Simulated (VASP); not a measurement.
Write the native input for VASP 6.6.1 that does the following.

```yaml
Task: relaxation of cell and atoms
Functional: PBE
Potentials_or_basis: VASP PAW PBE potentials, release 64 (Pd)
Cutoff: 500 eV
k_mesh: 18 × 18 × 18
Occupations: gaussian, width 0.1 eV
Spin: no spin polarisation
Dipole_correction: no
Further_INCAR_settings: ALGO = Normal; EDIFF = 1e-07; IBRION = 2; EDIFFG = -0.003; NSW = 50; ISIF = 3
```

The structure of Pd lies in POSCAR:

```
Pd
1.0
    0.0000000000      1.9789557959      1.9789557959
    1.9789557959      0.0000000000      1.9789557959
    1.9789557959      1.9789557959      0.0000000000
Pd
1
Direct
    0.0000000000      0.0000000000      0.0000000000
```

These files were run (other wordings do the same):

INCAR

```
  ALGO = Normal
  EDIFF = 1E-7
  EDIFFG = -0.003
  ENCUT = 500
  GGA = PE
  GGA_COMPAT = False
  IBRION = 2
  ISIF = 3
  ISMEAR = 0
  LASPH = True
  LCHARG = False
  LREAL = False
  LWAVE = False
  NELM = 120
  NELMIN = 4
  NSW = 50
  PREC = Accurate
  SIGMA = 0.1
```

KPOINTS

```
k-points
0
Gamma
  18 18 18
```

Potentials or basis: VASP PAW PBE potentials, release 64 (Pd).

Run with:

```sh
$ cat potpaw_PBE.64/Pd/POTCAR > POTCAR
$ mpirun -np 1 vasp_std > vasp.out
```

Results of the run:

```
Relaxed volume                        : 15.29 Å³/atom
Relaxed cell                          : a = 2.786 Å, b = 2.786 Å, c = 2.786 Å, α = 60.00°, β = 60.00°, γ = 60.00°
Space group after relaxing (to 0.1 Å) : Fm-3m (No. 225)
Energy gained by relaxing             : 1.4 meV/atom
Ionic steps                           : 3
Pressure after relaxing               : 0.0 GPa
Band gap on the k mesh                : zero (bands 5 and 6 overlap by 1.49 eV)
```

Run time: 22 s on 1 thread of Intel Xeon 8481C, on a shared host, peak memory 0.15 GiB.
